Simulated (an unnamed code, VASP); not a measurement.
**Zn in VASP and in the unnamed code**

```
CELL_PARAMETERS angstrom
2.65541 0.00000 0.00000
-1.32770 2.29965 0.00000
0.00000 0.00000 4.96420
ATOMIC_POSITIONS crystal
Zn 0.33333 0.66667 0.25000
Zn 0.66667 0.33333 0.75000
```

Alike in both runs: functional PBE; k mesh 13 × 13 × 7; occupations fermi-dirac, width 0.1 eV; no spin polarisation.

The unnamed code relaxed the structure, and its values are those at the end. VASP's run is a single point on that final structure, the one shown.

```csv
,VASP,unnamed code
version,VASP 6.6.1,unnamed code
potentials or method,"VASP PAW PBE potentials, release 64 (Zn)","plane waves (420 eV) with PAW (set soft_1), scalar-relativistic"
plane-wave cutoff (eV),500,420
valence electrons in the cell,24,24
```

The unnamed code gave:

| Item | Value |
| --- | --- |
| pressure (GPa) | 0.0 |

What did VASP give for the same quantities?

Pressure (GPa): 0.4.

How long it took:

|  | VASP | unnamed code |
| --- | --- | --- |
| wall time | not given | 4 s |
| run on | 1 core | 2 threads |
| processor | Intel Xeon 8259CL | Intel Xeon Platinum 8375C (Ice Lake) |
| launch command | `mpirun -np 1 vasp_std > vasp.out` | `dft run input.yaml --threads 2 --pin off --max-ram 5120MiB --backend cpu --events-out ev --progress --plain --runs-dir out` |

Each time is that of a single run on a host shared with other jobs, which can slow it. The unnamed code's time covers its whole relaxation, of 4 steps. The unnamed code was a development build. These times show the scale of the cost.
